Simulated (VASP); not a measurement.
# SnBrCl3 (P4mm) in VASP: notebook, part 2 of 2

VASP 6.6.1. Earlier steps stand in the parts before.

## (4) Single point, PBE

This run uses another cell than the first one, of 38.38 Å³/atom.

INCAR

```
PREC = Accurate
ENCUT = 520
EDIFF = 1E-6
ISMEAR = 0
SIGMA = 0.02
LREAL = F
LASPH = T
NELM = 80
ALGO = Normal
ISIF = 2
LWAVE = F
LCHARG = F
GGA = PE
NBANDS = 29
```

KPOINTS

```
Automatic mesh
0
Gamma
  6 6 4
```

POSCAR

```
SnBrCl3
1.0
    4.8758190962      0.0000000000      0.0000000000
    0.0000000000      4.8758190962      0.0000000000
    0.0000000000      0.0000000000      8.0714576669
Sn Br Cl
1 1 3
Direct
    0.5000000000      0.5000000000      0.4380366292
    0.0000000000      0.0000000000      0.9289942184
    0.5000000000      0.0000000000      0.2910411098
    0.0000000000      0.5000000000      0.2910411098
    0.0000000000      0.0000000000      0.6590889527
```

Launch:

```sh
cat potpaw_PBE.64/Sn_d/POTCAR potpaw_PBE.64/Br/POTCAR potpaw_PBE.64/Cl/POTCAR > POTCAR
mpirun -np 1 vasp_std > vasp.out
```

It took 1.9 min on 1 thread of Intel Xeon Platinum 8488C (Sapphire Rapids), shared host; peak memory 0.35 GiB.

The run converged. Its results:

```yaml
Free_energy: -13.5579 eV
Pressure: -0.1 GPa
Largest_force: 0.050 eV/Å
Band_gap_on_the_k_mesh: 1.65 eV (least direct gap 1.79 eV)
```

Forces on the atoms (eV/Å):
```
Sn   0.000  0.000  0.005
Br   0.000  0.000 -0.050
Cl   0.000  0.000 -0.003
Cl   0.000  0.000 -0.003
Cl   0.000  0.000  0.050
```

Stress tensor (GPa, compression positive):
```
-0.03  0.00  0.00
 0.00 -0.03  0.00
 0.00  0.00 -0.11
```

Levels at points of the mesh, in eV from the valence-band top:
| k point | band 18 | band 19 | band 20 | band 21 | band 22 | band 23 | band 24 | band 25 |
| --- | --- | --- | --- | --- | --- | --- | --- | --- |
| (0.00, 0.00, 0.00) | -0.71 | -0.71 | -0.58 | -0.58 | 1.97 | 2.31 | 5.05 | 5.05 |
| (0.50, 0.00, 0.00) | -1.19 | -0.59 | -0.56 | -0.10 | 1.91 | 3.99 | 4.33 | 4.92 |
| (0.50, 0.50, 0.00) | -0.87 | -0.54 | -0.54 | -0.03 | 1.76 | 4.28 | 4.28 | 5.05 |
| (0.00, 0.00, 0.50) | -0.83 | -0.82 | -0.41 | -0.41 | 1.65 | 2.35 | 4.98 | 4.98 |
| (0.50, 0.00, 0.50) | -1.32 | -0.94 | -0.46 | 0.00 | 1.91 | 3.97 | 4.43 | 4.90 |
| (0.50, 0.50, 0.50) | -0.88 | -0.84 | -0.84 | -0.03 | 2.02 | 4.38 | 4.38 | 5.10 |

Caveat: spin-orbit coupling is left out, which moves the levels of the heavy elements; this functional lacks dispersion, which binds layers or chains, so the pressure and a relaxed spacing across them are unreliable.

## (5) Single point, PBE

This run uses another cell than the first one, of 38.38 Å³/atom.

INCAR

```
SYSTEM = SnBrCl3
PREC = Accurate ; ENCUT = 520
EDIFF = 1E-6 ; ISMEAR = 0
SIGMA = 0.02 ; LREAL = .False.
LASPH = .True. ; NELM = 100
ALGO = Normal ; ISIF = 2
LWAVE = .False. ; LCHARG = .False.
GGA = PE ; NBANDS = 29
```

KPOINTS

```
Automatic mesh
0
Gamma
  6 6 4
  0 0 0
```

POSCAR is that of step 4.

Launch:

```sh
cat potpaw_PBE.64/Sn_d/POTCAR potpaw_PBE.64/Br/POTCAR potpaw_PBE.64/Cl/POTCAR > POTCAR
mpirun -np 1 vasp_std > vasp.out
```

Run time: 1.8 min. Hardware: 1 thread of Intel Xeon Platinum 8488C (Sapphire Rapids), shared host; peak memory 0.35 GiB.

Results (log left out):

```yaml
Free_energy: -13.5579 eV
Pressure: -0.1 GPa
Largest_force: 0.050 eV/Å
Band_gap_on_the_k_mesh: 1.65 eV (least direct gap 1.79 eV)
```

Forces on the atoms (eV/Å):
```
Sn   0.000  0.000  0.005
Br   0.000  0.000 -0.050
Cl   0.000  0.000 -0.003
Cl   0.000  0.000 -0.003
Cl   0.000  0.000  0.050
```

Stress tensor (GPa, compression positive):
```
-0.03  0.00  0.00
 0.00 -0.03  0.00
 0.00  0.00 -0.11
```

Levels at points of the mesh, in eV from the valence-band top:
| k point | band 17 | band 18 | band 19 | band 20 | band 21 | band 22 | band 23 | band 24 | band 25 | band 26 |
| --- | --- | --- | --- | --- | --- | --- | --- | --- | --- | --- |
| (0.00, 0.00, 0.00) | -0.92 | -0.71 | -0.71 | -0.58 | -0.58 | 1.97 | 2.31 | 5.05 | 5.05 | 5.80 |
| (0.50, 0.00, 0.00) | -1.29 | -1.19 | -0.59 | -0.56 | -0.10 | 1.91 | 3.99 | 4.33 | 4.92 | 7.26 |
| (0.50, 0.50, 0.00) | -1.01 | -0.87 | -0.54 | -0.54 | -0.03 | 1.76 | 4.28 | 4.28 | 5.05 | 6.96 |
| (0.00, 0.00, 0.50) | -0.83 | -0.83 | -0.82 | -0.41 | -0.41 | 1.65 | 2.35 | 4.98 | 4.98 | 5.95 |
| (0.50, 0.00, 0.50) | -1.39 | -1.32 | -0.94 | -0.46 | 0.00 | 1.91 | 3.97 | 4.43 | 4.90 | 7.10 |
| (0.50, 0.50, 0.50) | -1.01 | -0.88 | -0.84 | -0.84 | -0.03 | 2.02 | 4.38 | 4.38 | 5.10 | 7.51 |

Caveat: spin-orbit coupling is left out, which moves the levels of the heavy elements; this functional lacks dispersion, which binds layers or chains, so the pressure and a relaxed spacing across them are unreliable. A k mesh can miss the band edges.

## (6) Relaxation of cell and atoms, PBE

INCAR

```
ALGO = Normal
EDIFF = 1E-7
EDIFFG = -0.04
ENCUT = 600
GGA = PE
IBRION = 2
ISIF = 3
ISMEAR = 0
LASPH = T
LCHARG = F
LREAL = F
LWAVE = F
NELM = 100
NSW = 90
PREC = Accurate
SIGMA = 0.1
```

KPOINTS

```
k-points
0
Gamma
  4 4 4
```

POSCAR

```
SnBrCl3
1.0
    4.8173188100      0.0000000000      0.0000000000
    0.0000000000      4.8173188100      0.0000000000
    0.0000000000      0.0000000000      6.3423505000
Sn Br Cl
1 1 3
Direct
    0.5000000000      0.5000000000      0.6952151100
    0.0000000000      0.0000000000      0.9733234000
    0.5000000000      0.0000000000      0.1952777100
    0.0000000000      0.5000000000      0.1952777100
    0.0000000000      0.0000000000      0.5491080900
```

Potentials or basis: VASP PAW PBE potentials, release 64 (Sn_d, Br, Cl).

Launch:

```sh
cat potpaw_PBE.64/Sn_d/POTCAR potpaw_PBE.64/Br/POTCAR potpaw_PBE.64/Cl/POTCAR > POTCAR
mpirun -np 1 vasp_std > vasp.out
```

Wall time 65 min (1 thread of Intel Xeon Platinum 8488C (Sapphire Rapids), shared host); peak memory 0.35 GiB.

The run converged. Its results:

* Free energy: -13.5453 eV
* Relaxed volume: 38.18 Å³/atom
* Relaxed cell: a = 4.890 Å, b = 4.890 Å, c = 7.982 Å, α = 90.00°, β = 90.00°, γ = 90.00°
* Space group after relaxing (to 0.1 Å): P4mm (No. 99)
* Energy gained by relaxing: 887.8 meV/atom
* Ionic steps: 80
* Pressure after relaxing: 0.0 GPa
* Largest force after relaxing: 0.018 eV/Å
* Band gap on the k mesh: 1.69 eV (least direct gap 1.83 eV)

Forces on the atoms (eV/Å):
```
Sn   0.000  0.000 -0.006
Br   0.000  0.000  0.018
Cl   0.000  0.000 -0.012
Cl   0.000  0.000 -0.012
Cl   0.000  0.000  0.013
```

Stress tensor (GPa, compression positive):
```
-0.09  0.00  0.00
 0.00 -0.09  0.00
 0.00  0.00  0.05
```

The path:
```csv
step,energy change (eV),largest force (eV/Å),pressure (GPa),volume (Å³)
1,0.0000,0.5574,-0.14,147.18
3,-0.1644,0.9476,-0.51,145.03
5,-0.4518,1.7400,1.94,135.49
7,-0.6137,1.3011,0.26,138.41
9,-0.9413,2.6917,3.27,134.91
11,-0.9965,2.8598,4.41,134.11
13,-1.0179,3.1591,5.64,133.39
15,-1.0494,3.3308,6.08,133.44
17,-1.1061,4.2318,8.46,133.67
19,-1.3628,3.6744,8.20,136.82
21,-1.7597,2.4357,8.87,151.58
23,-2.8100,2.7004,2.51,179.61
25,-3.1209,2.7750,-0.99,214.45
27,-3.4938,1.2788,-0.06,220.42
29,-3.9283,1.4676,0.18,225.98
31,-4.2296,0.5985,0.49,239.40
33,-4.2442,0.5035,0.30,241.03
35,-4.2652,0.1882,-0.29,246.59
37,-4.2901,0.2107,-0.20,241.98
39,-4.2960,1.2616,0.11,221.79
41,-4.3247,0.6428,-0.07,230.85
43,-4.3403,0.2324,-0.38,225.07
45,-4.3423,0.1808,-0.30,225.23
47,-4.3476,0.0857,0.08,219.62
49,-4.3485,0.0919,0.01,220.48
51,-4.3538,0.1025,0.01,218.70
53,-4.3704,0.2005,0.07,211.47
55,-4.3768,0.4598,0.28,201.41
57,-4.3811,0.3107,0.17,200.31
59,-4.3818,0.4391,-0.20,195.85
61,-4.3853,0.2080,-0.04,197.87
63,-4.3920,0.2169,-0.09,197.27
65,-4.4106,0.2512,-0.30,194.88
67,-4.4152,0.2764,-0.46,193.08
69,-4.4229,0.2250,-0.07,189.59
71,-4.4249,0.1944,0.01,188.64
73,-4.4285,0.0705,0.13,187.00
75,-4.4350,0.1586,-0.05,189.02
77,-4.4367,0.2332,-0.19,190.75
79,-4.4388,0.0433,-0.06,190.87
80,-4.4388,0.0183,-0.04,190.88
```

Final structure:
```
CELL_PARAMETERS angstrom
4.89011 0.00000 0.00000
0.00000 4.89011 0.00000
0.00000 0.00000 7.98234
ATOMIC_POSITIONS crystal
Sn 0.50000 0.50000 0.44099
Br 0.00000 0.00000 0.92669
Cl 0.50000 0.00000 0.29316
Cl 0.00000 0.50000 0.29316
Cl 0.00000 0.00000 0.65421
```

Levels at points of the mesh, in eV from the valence-band top:
| k point | band 17 | band 18 | band 19 | band 20 | band 21 | band 22 | band 23 | band 24 | band 25 |
| --- | --- | --- | --- | --- | --- | --- | --- | --- | --- |
| (0.00, 0.00, 0.00) | -0.92 | -0.69 | -0.69 | -0.58 | -0.58 | 2.03 | 2.31 | 5.08 | 5.08 |
| (0.50, 0.00, 0.00) | -1.26 | -1.16 | -0.59 | -0.53 | -0.09 | 1.96 | 3.98 | 4.32 | 4.91 |
| (0.50, 0.50, 0.00) | -1.01 | -0.85 | -0.50 | -0.50 | -0.03 | 1.80 | 4.30 | 4.30 | 5.03 |
| (0.00, 0.00, 0.50) | -0.83 | -0.83 | -0.80 | -0.39 | -0.39 | 1.69 | 2.34 | 5.01 | 5.01 |
| (0.50, 0.00, 0.50) | -1.37 | -1.31 | -0.91 | -0.43 | 0.00 | 1.96 | 3.96 | 4.42 | 4.89 |
| (0.50, 0.50, 0.50) | -1.01 | -0.86 | -0.82 | -0.82 | -0.03 | 2.07 | 4.40 | 4.40 | 5.08 |

Caveat: the volume moved by over 15 % at a fixed basis, so the end points are rough; spin-orbit coupling is left out, which moves the levels of the heavy elements; this functional lacks dispersion, which binds layers or chains, so the pressure and a relaxed spacing across them are unreliable. A k mesh can miss the band edges.

## (7) Single point, r2SCAN

This run uses another cell than the first one, of 38.38 Å³/atom.

POSCAR

```
SnBrCl3
1.0
    4.8758190962      0.0000000000      0.0000000000
    0.0000000000      4.8758190962      0.0000000000
    0.0000000000      0.0000000000      8.0714576669
Sn Br Cl
1 1 3
Direct
    0.5000000000      0.5000000000      0.4380366292
    0.0000000000      0.0000000000      0.9289942184
    0.5000000000      0.0000000000      0.2910411098
    0.0000000000      0.5000000000      0.2910411098
    0.0000000000      0.0000000000      0.6590889527
```

INCAR.step1

```
PREC     = Accurate       # precision mode
ENCUT    = 520            # plane-wave cutoff, eV
ISMEAR   = 0              # smearing method
SIGMA    = 0.02           # smearing width, eV
LREAL    = F              # projectors in reciprocal space
LASPH    = T              # aspherical terms in the spheres
NELM     = 60             # most SCF steps
NBANDS   = 29             # bands
GGA      = PE             # functional
ALGO     = Normal         # electronic algorithm
EDIFF    = 1E-4           # SCF threshold, eV
LWAVE    = T              # write WAVECAR
LCHARG   = F              # write CHGCAR
```

INCAR.step2

```
PREC     = Accurate       # precision mode
ENCUT    = 520            # plane-wave cutoff, eV
EDIFF    = 1E-6           # SCF threshold, eV
ISMEAR   = 0              # smearing method
SIGMA    = 0.02           # smearing width, eV
LREAL    = F              # projectors in reciprocal space
LASPH    = T              # aspherical terms in the spheres
NELM     = 60             # most SCF steps
ALGO     = Normal         # electronic algorithm
ISIF     = 2              # what is computed and relaxed
LWAVE    = F              # write WAVECAR
LCHARG   = F              # write CHGCAR
METAGGA  = R2SCAN         # meta-GGA
LMIXTAU  = T            
NBANDS   = 29             # bands
ISTART   = 1
```

KPOINTS

```
Automatic mesh
0
Gamma
  6 6 4
```

Launch:

```sh
cat potpaw_PBE.64/Sn_d/POTCAR potpaw_PBE.64/Br/POTCAR potpaw_PBE.64/Cl/POTCAR > POTCAR
cp INCAR.step1 INCAR
mpirun -np 1 vasp_std > vasp.out
cp INCAR.step2 INCAR
mpirun -np 1 vasp_std > vasp.out
```

Wall time 5.2 min (1 thread of Intel Xeon Platinum 8488C (Sapphire Rapids), shared host); peak memory 0.39 GiB.

The run converged. Its results:

```
Free energy            : -59.0500 eV
Pressure               : -1.0 GPa
Largest force          : 0.288 eV/Å
Band gap on the k mesh : 1.89 eV (least direct gap 2.10 eV)
```

Forces on the atoms (eV/Å):
```
Sn   0.000  0.000 -0.103
Br   0.000  0.000 -0.288
Cl   0.000  0.000  0.073
Cl   0.000  0.000  0.073
Cl   0.000  0.000  0.245
```

Stress tensor (GPa, compression positive):
```
-0.89  0.00  0.00
 0.00 -0.89  0.00
 0.00  0.00 -1.18
```

Levels at points of the mesh, in eV from the valence-band top:
```csv
k point,band 17,band 18,band 19,band 20,band 21,band 22,band 23,band 24,band 25,band 26
"(0.00, 0.00, 0.00)",-0.91,-0.81,-0.81,-0.67,-0.67,2.20,2.61,5.47,5.47,6.31
"(0.50, 0.00, 0.00)",-1.39,-1.29,-0.67,-0.64,-0.09,2.13,4.37,4.76,5.33,7.83
"(0.50, 0.50, 0.00)",-1.14,-0.86,-0.62,-0.62,-0.10,1.99,4.72,4.72,5.50,7.40
"(0.00, 0.00, 0.50)",-0.93,-0.93,-0.82,-0.49,-0.49,1.89,2.64,5.40,5.40,6.49
"(0.50, 0.00, 0.50)",-1.49,-1.42,-1.01,-0.54,0.00,2.14,4.35,4.85,5.32,7.68
"(0.50, 0.50, 0.50)",-1.14,-0.91,-0.91,-0.87,-0.10,2.24,4.82,4.82,5.56,7.95
```

Caveat: the PAW data sets were made with another functional, which shifts forces and pressure a little; spin-orbit coupling is left out, which moves the levels of the heavy elements. A k mesh can miss the band edges.

## (8) Overview

| task | level | cell | k mesh | cutoff (eV) | smearing | gap on the mesh (eV) | pressure (GPa) | largest force (eV/Å) |
| --- | --- | --- | --- | --- | --- | --- | --- | --- |
| single point | PBE | a = 4.817, b = 4.817, c = 6.342 Å, 5 atoms, atomic positions A | 4 × 4 × 4 | 520 | gaussian 0.1 eV | none | -0.2 | 0.56 |
| single point | PBE | a = 4.873, b = 4.873, c = 8.035 Å, 5 atoms, atomic positions B | 4 × 4 × 4 | 520 | gaussian 0.1 eV | 1.66 | 0.0 | 0.03 |
| single point | PBE | a = 4.876, b = 4.876, c = 8.071 Å, 5 atoms, atomic positions C | 6 × 6 × 4 | 520 | gaussian 0.02 eV | 1.65 | -0.1 | 0.05 |
| relaxation of cell and atoms | PBE | relaxed from a = 4.817, b = 4.817, c = 6.342 Å, 5 atoms, atomic positions A | 4 × 4 × 4 | 600 | gaussian 0.1 eV | 1.69 | 0.0 | 0.02 |
| single point | r2SCAN | a = 4.876, b = 4.876, c = 8.071 Å, 5 atoms, atomic positions C | 6 × 6 × 4 | 520 | gaussian 0.02 eV | 1.89 | -1.0 | 0.29 |

Alike in all rows: potentials or basis VASP PAW PBE potentials, release 64 (Sn_d, Br, Cl); no spin polarisation.

Caveats: spin-orbit coupling is left out, which moves the levels of the heavy elements; this functional lacks dispersion, which binds layers or chains, so the pressure and a relaxed spacing across them are unreliable (at least some runs); semilocal functionals underestimate gaps, and a narrow one can read as zero (at least some runs); the volume moved by over 15 % at a fixed basis, so the end points are rough (at least some runs); the PAW data sets were made with another functional, which shifts forces and pressure a little (at least some runs).

Total energies depend on the potentials used, so only differences within one code and one set of settings carry meaning.
